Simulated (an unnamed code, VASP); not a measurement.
# Cr in VASP and in the unnamed code

```
CELL_PARAMETERS angstrom
2.71400 0.00000 0.00000
-1.35700 2.35039 0.00000
0.00000 0.00000 4.41000
ATOMIC_POSITIONS crystal
Cr 0.66667 0.33333 0.75000
Cr 0.33333 0.66667 0.25000
```

Alike in both runs: task single point; functional PBEsol; k mesh 9 × 9 × 5; occupations fermi-dirac, width 0.05 eV; collinear spin; fixed moment 9 μB.

```csv
,VASP,unnamed code
version,VASP 6.6.1,unnamed code
potentials or method,"VASP PAW PBE potentials, release 64 (Cr_pv)",unnamed-code PAW
plane-wave cutoff (eV),520,420
valence electrons in the cell,24,28
```

VASP gave:

```
net moment per atom (μB)                                      : 4.50
size of the moment on the site where the two differ most (μB) : 3.99
```

What did the unnamed code give for the same quantities?

net moment per atom (μB): 4.50; size of the moment on the site where the two differ most (μB): 3.91.

VASP's potentials were made for PBE, not for PBEsol. Site moments also hang on the region over which each program counts them. With one functional, cell and mesh, what is left measures potentials, basis and numerics. VASP's potentials hold 24 valence electrons a cell and the unnamed code's 28, so a difference there can come from the potentials and not from the codes.

Time and hardware:

- unnamed code: 2.1 s of wall time on 2 threads of an Arm Neoverse V1, started by `dft run input.yaml --threads 2 --pin off --max-ram 5632MiB --backend cpu --events-out ev --progress --plain --runs-dir out`.

Each run was timed once on a shared host, so it is rough. A time includes anything else that the run computed. The unnamed code was a development build. These times show the scale of the cost.
